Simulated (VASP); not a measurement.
A run of VASP 6.6.1:

INCAR

```
SYSTEM = Co
  PREC = Accurate
  ENCUT = 600
  EDIFF = 1E-6
  ISMEAR = 0
  SIGMA = 0.2
  LREAL = .False.
  LASPH = .True.
  NELM = 120
  ALGO = Normal
  ISIF = 2
  LWAVE = .False.
  LCHARG = .False.
  GGA = CA
  NBANDS = 16
  GGA_COMPAT = .False.
```

Contents of KPOINTS:

```
regular mesh
0
Gamma
  15 15 8
  0 0 0
```

POSCAR

```
Co
1.0
    2.3995686430      0.0000000000      0.0000000000
   -1.1997843215      2.0780874030      0.0000000000
    0.0000000000      0.0000000000      3.8656883379
Co
2
Direct
    0.3333333333      0.6666666667      0.2500000000
    0.6666666667      0.3333333333      0.7500000000
```

Potentials or basis: VASP PAW LDA potentials, release 64 (Co).

Command:

```sh
$ cat potpaw_LDA.64/Co/POTCAR > POTCAR
$ mpirun -np 1 vasp_std > vasp.out
```

Hardware: 1 thread of Intel Xeon 8481C, on a shared host.

Question: Estimate the wall time of this run.

Answer: Wall time 33 s on 1 thread of Intel Xeon 8481C (shared host), peak memory 0.16 GiB. Counts: scf iterations 12, k points 135.
